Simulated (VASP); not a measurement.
Wanted: the native input for a VASP 6.6.1 run.

```
Task                   : single point
Functional             : r2SCAN
Potentials or basis    : VASP PAW PBE potentials, release 64 (Se, Mo_sv, H, S)
Cutoff                 : 440 eV
k mesh                 : 6 × 6 × 1, shifted
Occupations            : fermi-dirac, width 0.0888 eV
Spin                   : no spin polarisation
Dipole correction      : no
Further INCAR settings : ALGO = Normal; EDIFF = 1e-06; NBANDS = 46
```

The system is MoH2Se2S (an interface model).

```
Se Mo H S
1.0
     3.76613    0.05916    0.05117
     1.93430    3.24913    0.04720
     0.26712    0.13028   19.68892
Se Mo H S
4 2 4 2
Direct
  0.25894 0.14196 0.04953
  0.55535 0.45433 0.32994
  0.19793 0.14507 0.19805
  0.60673 0.43403 0.47261
  0.24283 0.08113 0.40123
  0.63528 0.31843 0.14794
  0.93364 0.50755 0.69868
  0.17569 0.87568 0.92602
  0.25809 0.78944 0.60139
  0.42565 0.24493 0.81012
  0.49808 0.27503 0.66216
  0.94059 0.53419 0.85984
```

The input as run:

POSCAR

```
MoH2Se2S
1.0
    3.7661330000      0.0591610000      0.0511750000
    1.9343000000      3.2491320000      0.0472020000
    0.2671200000      0.1302790000     19.6889180000
Se Mo H S
4 2 4 2
Direct
    0.2589430000      0.1419570000      0.0495340000
    0.5553500000      0.4543310000      0.3299380000
    0.1979320000      0.1450710000      0.1980510000
    0.6067270000      0.4340310000      0.4726080000
    0.2428280000      0.0811260000      0.4012300000
    0.6352820000      0.3184290000      0.1479440000
    0.9336400000      0.5075470000      0.6986840000
    0.1756910000      0.8756770000      0.9260190000
    0.2580850000      0.7894380000      0.6013880000
    0.4256490000      0.2449330000      0.8101200000
    0.4980850000      0.2750320000      0.6621570000
    0.9405870000      0.5341870000      0.8598400000
```

INCAR.step1

```
SYSTEM = MoH2Se2S
ALGO = Normal ; EDIFF = 1E-5
ENCUT = 440 ; GGA = PE
GGA_COMPAT = .FALSE. ; ISMEAR = -1
LASPH = .TRUE. ; LCHARG = .FALSE.
LREAL = .FALSE. ; LWAVE = .TRUE.
NBANDS = 46 ; NELM = 120
PREC = Accurate ; SIGMA = 0.0888
```

INCAR.step2

```
SYSTEM = MoH2Se2S
ALGO = Normal ; EDIFF = 1E-6
ENCUT = 440 ; GGA_COMPAT = .FALSE.
ISIF = 2 ; ISMEAR = -1
ISTART = 1 ; LASPH = .TRUE.
LCHARG = .TRUE. ; LELF = .TRUE.
LMIXTAU = .TRUE. ; LREAL = .FALSE.
LVHAR = .TRUE. ; LWAVE = .FALSE.
METAGGA = R2SCAN ; NBANDS = 46
NELM = 120 ; PREC = Accurate
SIGMA = 0.0888
```

KPOINTS

```
Automatic mesh
0
Gamma
  6 6 1
  0.5 0.5 0.5
```

Potentials or basis: VASP PAW PBE potentials, release 64 (Se, Mo_sv, H, S).

Launch:

```bash
$ cat potpaw_PBE.64/Se/POTCAR potpaw_PBE.64/Mo_sv/POTCAR potpaw_PBE.64/H/POTCAR potpaw_PBE.64/S/POTCAR > POTCAR
$ cp INCAR.step1 INCAR
$ mpirun -np 1 vasp_std > vasp.out
$ cp INCAR.step2 INCAR
$ mpirun -np 1 vasp_std > vasp.out
```

Results of the run:

```
Pressure               : -4.2 GPa
Largest force          : 7.647 eV/Å
Band gap on the k mesh : zero (bands 34 and 35 overlap by 0.43 eV)
```

Caveat: the PAW data sets were made with another functional, which shifts forces and pressure a little.

It took 18 min on 1 thread of Oxide Virtual Turin-like Processor, with other jobs on the host, peak memory 0.4 GiB.
